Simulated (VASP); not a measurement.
# Ni4Pt (P6_3/mmc) in VASP: further runs

Ni4Pt is run at these levels: PBE; tasks: single point.

Everything below comes from runs of VASP 6.6.1. Logs are shortened: lines on timing, memory, paths and dates and some standing lists are left out, and cuts for length are marked.

## (1) The cell of the first run

It takes space group P6_3/mmc (No. 194, hexagonal). The conventional cell has a = 2.543 Å, b = 2.543 Å, c = 20.104 Å, α = 90.00°, β = 90.00°, γ = 120.00°. Within 3.3 Å of Ni (site symmetry 3m) lie 12 Ni at 2.49 to 2.54 Å. Ni (site symmetry 3m) has 9 Ni at 2.49 to 2.54 Å and 3 Pt at 2.49 Å within 3.3 Å. Pt (site symmetry -6m2) has 6 Ni at 2.49 Å and 6 Pt at 2.54 Å within 3.3 Å.

## (2) Single point, PBE, collinear spin, ferromagnetic start

Input file INCAR:

```
ALGO     = Normal         # electronic algorithm
EDIFF    = 1E-6           # SCF threshold, eV
ENCUT    = 520            # plane-wave cutoff, eV
GGA      = PE             # functional
ISIF     = 2              # what is computed and relaxed
ISMEAR   = 0              # smearing method
ISPIN    = 2              # spin polarisation
LASPH    = True           # aspherical terms in the spheres
LCHARG   = False          # write CHGCAR
LMAXMIX  = 4              # l up to which the mixer works
LORBIT   = 11             # projections on sites
LREAL    = False          # projectors in reciprocal space
LWAVE    = False          # write WAVECAR
MAGMOM   = 2 2 2 2 2 2 2 2 0 0 # initial moments
NBANDS   = 65             # bands
NELM     = 150            # most SCF steps
PREC     = Accurate       # precision mode
SIGMA    = 0.1            # smearing width, eV
```

Input file KPOINTS:

```
k-points
0
Gamma
  6 6 1
```

Input file POSCAR:

```
Ni4Pt
1.0
    2.5429617800      0.0000000000      0.0000000000
   -1.2714808900      2.2022695000      0.0000000000
    0.0000000000      0.0000000000     20.1035927300
Ni Pt
8 2
Direct
    0.3333333300      0.6666666700      0.9500000000
    0.3333333300      0.6666666700      0.1500000000
    0.3333333300      0.6666666700      0.3500000000
    0.3333333300      0.6666666700      0.5500000000
    0.6666666700      0.3333333300      0.0500000000
    0.6666666700      0.3333333300      0.4500000000
    0.6666666700      0.3333333300      0.6500000000
    0.6666666700      0.3333333300      0.8500000000
    0.3333333300      0.6666666700      0.7500000000
    0.6666666700      0.3333333300      0.2500000000
```

Potentials or basis: VASP PAW PBE potentials, release 64 (Ni, Pt).

Run with:

```console
$ cat potpaw_PBE.64/Ni/POTCAR potpaw_PBE.64/Pt/POTCAR > POTCAR
$ mpirun -np 1 vasp_std > vasp.out
```

OUTCAR:

```text
EDIFF = 1E-6
   ENCUT = 520
   GGA = PE
   ISIF = 2
   ISMEAR = 0
   ISPIN = 2
   LASPH = True
   LORBIT = 11
   LREAL = False
   NELM = 150
   PREC = Accurate

 ion  position               nearest neighbor table
   1  0.333  0.667  0.950-   5 2.49   8 2.49   5 2.49   8 2.49   5 2.49   8 2.49
   2  0.333  0.667  0.150-   5 2.49  10 2.49   5 2.49  10 2.49   5 2.49  10 2.49
   3  0.333  0.667  0.350-   6 2.49  10 2.49   6 2.49  10 2.49   6 2.49  10 2.49
   4  0.333  0.667  0.550-   6 2.49   7 2.49   6 2.49   7 2.49   6 2.49   7 2.49
   5  0.667  0.333  0.050-   1 2.49   2 2.49   1 2.49   2 2.49   1 2.49   2 2.49
   6  0.667  0.333  0.450-   4 2.49   3 2.49   4 2.49   3 2.49   4 2.49   3 2.49
   7  0.667  0.333  0.650-   4 2.49   9 2.49   4 2.49   9 2.49   4 2.49   9 2.49
   8  0.667  0.333  0.850-   1 2.49   9 2.49   1 2.49   9 2.49   1 2.49   9 2.49
   9  0.333  0.667  0.750-   7 2.49   8 2.49   7 2.49   8 2.49   7 2.49   8 2.49
  10  0.667  0.333  0.250-   2 2.49   3 2.49   2 2.49   3 2.49   2 2.49   3 2.49

  LATTYP: Found a hexagonal cell.
 ALAT       =     2.5429617800
 C/A-ratio  =     7.9055819431

  Lattice vectors:

 A1 = (   2.5429617800,   0.0000000000,   0.0000000000)
 A2 = (  -1.2714808900,   2.2022695000,   0.0000000000)
 A3 = (   0.0000000000,   0.0000000000,  20.1035927300)

Analysis of symmetry for initial positions (statically):
=====================================================================
 Subroutine PRICEL returns:
 Original cell was already a primitive cell.

 Routine SETGRP: Setting up the symmetry group for a
 hexagonal supercell.

 Subroutine GETGRP returns: Found 24 space group operations
 (whereof 12 operations were pure point group operations)
 out of a pool of 24 trial point group operations.

The static configuration has the point symmetry D_3d.
 The point group associated with its full space group is D_6h.

Analysis of symmetry for dynamics (positions and initial velocities):
=====================================================================
 Subroutine PRICEL returns:
 Original cell was already a primitive cell.

 Routine SETGRP: Setting up the symmetry group for a
 hexagonal supercell.

 Subroutine GETGRP returns: Found 24 space group operations
 (whereof 12 operations were pure point group operations)
 out of a pool of 24 trial point group operations.

The dynamic configuration has the point symmetry D_3d.
 The point group associated with its full space group is D_6h.

Analysis of structural, dynamic, and magnetic symmetry:
=====================================================================
 Subroutine PRICEL returns:
 Original cell was already a primitive cell.

 Routine SETGRP: Setting up the symmetry group for a
 hexagonal supercell.

 Subroutine GETGRP returns: Found 24 space group operations
 (whereof 12 operations were pure point group operations)
 out of a pool of 24 trial point group operations.

The overall configuration has the point symmetry D_3d.
 The point group associated with its full space group is D_6h.

 Subroutine INISYM returns: Found 24 space group operations
 (whereof 12 operations are pure point group operations),
 and found     1 'primitive' translations

----------------------------------------------------------------------------------------

                                     Primitive cell

  volume of cell :     112.5859

  direct lattice vectors                    reciprocal lattice vectors
     2.542961780  0.000000000  0.000000000     0.393242245  0.227038516  0.000000000
    -1.271480890  2.202269500  0.000000000     0.000000000  0.454077033  0.000000000
     0.000000000  0.000000000 20.103592730     0.000000000  0.000000000  0.049742353

  length of vectors
     2.542961780  2.542961778 20.103592730     0.454077032  0.454077033  0.049742353

  position of ions in fractional coordinates (direct lattice)
     0.333333330  0.666666670  0.950000000
     0.333333330  0.666666670  0.150000000
     0.333333330  0.666666670  0.350000000
     0.333333330  0.666666670  0.550000000
     0.666666670  0.333333330  0.050000000
     0.666666670  0.333333330  0.450000000
     0.666666670  0.333333330  0.650000000
     0.666666670  0.333333330  0.850000000
     0.333333330  0.666666670  0.750000000
     0.666666670  0.333333330  0.250000000

  ion indices of the primitive-cell ions
   primitive index   ion index
                 1           1
                 2           2
                 3           3
                 4           4
                 5           5
                 6           6
                 7           7
[... 28 lines left out ...]
 Found      7 irreducible k-points:

 Following reciprocal coordinates:
            Coordinates               Weight
  0.000000  0.000000  0.000000      1.000000
  0.166667  0.000000  0.000000      6.000000
  0.333333  0.000000  0.000000      6.000000
  0.500000  0.000000  0.000000      3.000000
  0.166667  0.166667  0.000000      6.000000
  0.333333  0.166667  0.000000     12.000000
  0.333333  0.333333  0.000000      2.000000
   k-points           NKPTS =      7   k-points in BZ     NKDIM =      7   number of bands    NBANDS=     65
   number of dos      NEDOS =    301   number of ions     NIONS =     10
   total plane-waves  NPLWV =  60000
   dimension x,y,z NGX =    20 NGY =   20 NGZ =  150
   dimension x,y,z NGXF=    40 NGYF=   40 NGZF=  300
   ions per type =               8   2
   NGX,Y,Z   is equivalent  to a cutoff of  13.07, 13.07, 12.40 a.u.
   NGXF,Y,Z  is equivalent  to a cutoff of  26.15, 26.15, 24.81 a.u.
 SYSTEM =  unknown system
   PREC   = accura    normal or accurate (medium, high low for compatibility)
   ISTART =      0    job   : 0-new  1-cont  2-samecut
   ICHARG =      2    charge: 1-file 2-atom 10-const
   ISPIN  =      2    spin polarized calculation?
   LNONCOLLINEAR =      F non collinear calculations
   LSORBIT =      F    spin-orbit coupling
   LASPH  =      T    aspherical Exc in radial PAW
   ENCUT  =  520.0 eV  38.22 Ry    6.18 a.u.   4.73  4.73 37.38*2*pi/ulx,y,z
   NELM   =    150;   NELMIN=  2; NELMDL= -5     # of ELM steps
   EDIFF  = 0.1E-05   stopping-criterion for ELM
   LREAL  =      F    real-space projection
   EDIFFG = 0.1E-04   stopping-criterion for IOM
   NSW    =      0    number of steps for IOM
   IBRION =     -1    ionic relax: 0-MD 1-quasi-New 2-CG
   NFREE  =      0    steps in history (QN), initial steepest desc. (CG)
   ISIF   =      2    stress and relaxation
   ISYM   =      2    0-nonsym 1-usesym 2-fastsym
   POTIM  = 0.5000    time-step for ionic-motion
   TEBEG  =    0.0;   TEEND  =   0.0 temperature during run
   PSTRESS=    0.0 pullay stress
   NELECT =     100.0000    total number of electrons
   NUPDOWN=      -1.0000    fix difference up-down
   EMIN   =  10.00;   EMAX   =-10.00  energy-range for DOS
   EFERMI =   0.00;   METHOD = LEGACY
   ISMEAR =     0;   SIGMA  =   0.10  broadening in eV -4-tet -1-fermi 0-gaus
   EFERMI_NEDOS =   21; number of points for ismear=-14 and -15
   IALGO  =     38    algorithm
   IMIX   =      4    mixing-type and parameters
     AMIX     =   0.40;   BMIX     =  1.00
     AMIX_MAG =   1.60;   BMIX_MAG =  1.00
  volume/ion in A,a.u.               =      11.26        75.98
  Fermi-wavevector in a.u.,A,eV,Ry     =   1.573669  2.973804 33.693950  2.476435
  Thomas-Fermi vector in A             =   2.674919
   LORBIT       =     11    0 simple, 1 ext, 2 COOP (PROOUT), +10 PAW based schemes
   GGA     = PE    functional components
   LHFCALC =     F    Hartree Fock is set to
   AEXX    =    0.0000 exact exchange contribution
   IVDW    =     0    specifies the selected vdW correction
   LEPSILON=     F    determine dielectric tensor
   LRPA    =     F    only Hartree local field effects (RPA)
 spin polarized calculation
 Gauss-broadening in eV      SIGMA  =   0.10
  energy-cutoff  :      520.00
  volume of cell :      112.59
 maximum number of plane-waves:      3044
 NGX is ok and might be reduce to    20

 number of electron     100.0000000 magnetization      16.0000000

 number of electron      99.9999993 magnetization      10.4889919

 number of electron      99.9999992 magnetization       5.8746833

 Free energy of the ion-electron system (eV)
  ---------------------------------------------------
  ext. energy  EPLUGINS =         0.00000000
  ---------------------------------------------------
  free energy    TOTEN  =       -54.53592724 eV

  energy without entropy =      -54.46099564  energy(sigma->0) =      -54.49846144

 E-fermi :  10.6292     XC(G=0): -13.5236

 val. band max:       10.6280543524   @ k =   0.5000   0.0000   0.0000
 cond. band min:      10.6644063665   @ k =   0.5000   0.0000   0.0000
 fundamental gap:      0.0363520141
 Fermi energy:        10.6291589002

 spin component 1

 k-point     1 :       0.0000    0.0000    0.0000
  band No.  band energies     occupation
      1      -0.2985      1.00000
      2      -0.2821      1.00000
      3       2.1436      1.00000
      4       2.2155      1.00000
      5       2.7861      1.00000
      6       3.1031      1.00000
[... 444 lines left out ...]
     61      15.7149      0.00000
     62      16.8378      0.00000
 Fermi energy:        10.6291589002

 spin component 2

 k-point     1 :       0.0000    0.0000    0.0000
  band No.  band energies     occupation
      1      -0.2762      1.00000
      2      -0.2587      1.00000
      3       2.1133      1.00000
      4       2.2204      1.00000
      5       2.8542      1.00000
      6       3.0891      1.00000
[... 444 lines left out ...]
     61      15.9557      0.00000
     62      17.0940      0.00000
 [bands above 62 left out]

------------------------ aborting loop because EDIFF is reached ----------------------------------------

  FORCE on cell =-STRESS in cart. coord.  units (eV):
  Direction    XX          YY          ZZ          XY          YZ          ZX
  --------------------------------------------------------------------------------------
  -------------------------------------------------------------------------------------
  Total       15.9214940     15.9214939     17.1020999      0.0000000      0.0000000     -0.0000000
  in kB      226.5741838    226.5741833    243.3750454      0.0000000      0.0000000     -0.0000000
  external PRESSURE =     232.1744708 kB  Pullay stress =       0.0000000 kB

 VOLUME and BASIS-vectors are now :
 -----------------------------------------------------------------------------
  energy-cutoff  :      520.00
  volume of cell :      112.59
      direct lattice vectors                 reciprocal lattice vectors
     2.542961780  0.000000000  0.000000000     0.393242245  0.227038516  0.000000000
    -1.271480890  2.202269500  0.000000000     0.000000000  0.454077033  0.000000000
     0.000000000  0.000000000 20.103592730     0.000000000  0.000000000  0.049742353

 POSITION                                       TOTAL-FORCE (eV/Angst)
 -----------------------------------------------------------------------------------
     -0.00000      1.46818     19.09841         0.000000     -0.000000      0.095464
     -0.00000      1.46818      3.01554        -0.000000      0.000000     -1.984178
     -0.00000      1.46818      7.03626        -0.000000      0.000000      1.984178
     -0.00000      1.46818     11.05698         0.000000      0.000000     -0.095464
      1.27148      0.73409      1.00518         0.000000      0.000000     -0.095464
      1.27148      0.73409      9.04662        -0.000000     -0.000000      0.095464
      1.27148      0.73409     13.06734         0.000000     -0.000000     -1.984178
      1.27148      0.73409     17.08805         0.000000     -0.000000      1.984178
     -0.00000      1.46818     15.07769         0.000000      0.000000     -0.000000
      1.27148      0.73409      5.02590        -0.000000      0.000000     -0.000000
 -----------------------------------------------------------------------------------
    total drift:                               -0.000001      0.000001     -0.000001

  FREE ENERGIE OF THE ION-ELECTRON SYSTEM (eV)
  ---------------------------------------------------
  free  energy   TOTEN  =       -54.5359272437 eV

  energy  without entropy=      -54.4609956422  energy(sigma->0) =      -54.49846144

 total charge

# of ion       s       p       d       tot
------------------------------------------
    1        0.482   0.467   8.307   9.256
    2        0.489   0.526   8.365   9.381
    3        0.489   0.526   8.365   9.381
    4        0.482   0.467   8.307   9.256
    5        0.482   0.467   8.307   9.256
    6        0.482   0.467   8.307   9.256
    7        0.489   0.526   8.365   9.381
    8        0.489   0.526   8.365   9.381
    9        0.814   0.916   8.228   9.959
   10        0.814   0.916   8.228   9.959
--------------------------------------------------
tot          5.512   5.805  83.145  94.462

 magnetization (x)

# of ion       s       p       d       tot
------------------------------------------
    1       -0.006  -0.025   0.690   0.659
    2       -0.004  -0.019   0.726   0.703
    3       -0.004  -0.019   0.726   0.703
    4       -0.006  -0.025   0.690   0.659
    5       -0.006  -0.025   0.690   0.659
    6       -0.006  -0.025   0.690   0.659
    7       -0.004  -0.019   0.726   0.703
    8       -0.004  -0.019   0.726   0.703
    9       -0.000  -0.020   0.274   0.254
   10       -0.000  -0.020   0.274   0.254
--------------------------------------------------
tot         -0.040  -0.215   6.212   5.957
```

It took 5.3 min on 1 thread of Intel Xeon Platinum 8375C at 2.90GHz (Ice Lake), shared host; peak memory 0.31 GiB.

What came out:

```yaml
Free_energy: -54.5359 eV
Pressure: 23.2 GPa
Largest_force: 1.984 eV/Å
Net_moment: 5.87 μB per cell
Site_moments: Ni +0.66, +0.70 (each value once); Pt +0.25 μB
Valence_electrons_inside_the_program's_atomic_spheres: Ni 9.26, 9.38 (each value once); Pt 9.96
```

Forces on the atoms (eV/Å):
```
Ni   0.000  0.000  0.095
Ni   0.000  0.000 -1.984
Ni   0.000  0.000  1.984
Ni   0.000  0.000 -0.095
Ni   0.000  0.000 -0.095
Ni   0.000  0.000  0.095
Ni   0.000  0.000 -1.984
Ni   0.000  0.000  1.984
Pt   0.000  0.000  0.000
Pt   0.000  0.000  0.000
```

Stress tensor (GPa, compression positive):
```
22.66  0.00  0.00
 0.00 22.66  0.00
 0.00  0.00 24.34
```

Levels at points of the mesh, in eV from the Fermi level:
Spin up:
```tsv
k point	band 51	band 52	band 53	band 54	band 55	band 56	band 57	band 58	band 59	band 60
(0.00, 0.00, 0.00)	-1.00	-0.85	-0.85	-0.81	-0.81	-0.59	-0.59	-0.58	-0.58	-0.15
(0.50, 0.00, 0.00)	0.74	0.76	0.76	1.01	1.24	1.82	2.19	2.56	3.59	3.61
```
Spin down:
| k point | band 46 | band 47 | band 48 | band 49 | band 50 | band 51 | band 52 | band 53 | band 54 | band 55 |
| --- | --- | --- | --- | --- | --- | --- | --- | --- | --- | --- |
| (0.00, 0.00, 0.00) | -0.51 | -0.51 | -0.50 | -0.50 | -0.20 | -0.20 | -0.18 | -0.08 | -0.08 | -0.01 |
| (0.50, 0.00, 0.00) | 0.21 | 0.21 | 0.36 | 0.76 | 0.84 | 0.95 | 0.95 | 1.11 | 1.37 | 1.67 |

Caveat: the k points lie up to 0.48 Å⁻¹ apart; spin-orbit coupling is left out, which moves the levels of the heavy elements; forces of over 1 eV/Å act on the atoms, so gaps and moduli don't describe the material at rest.

(Continued in part 2 of 2.)
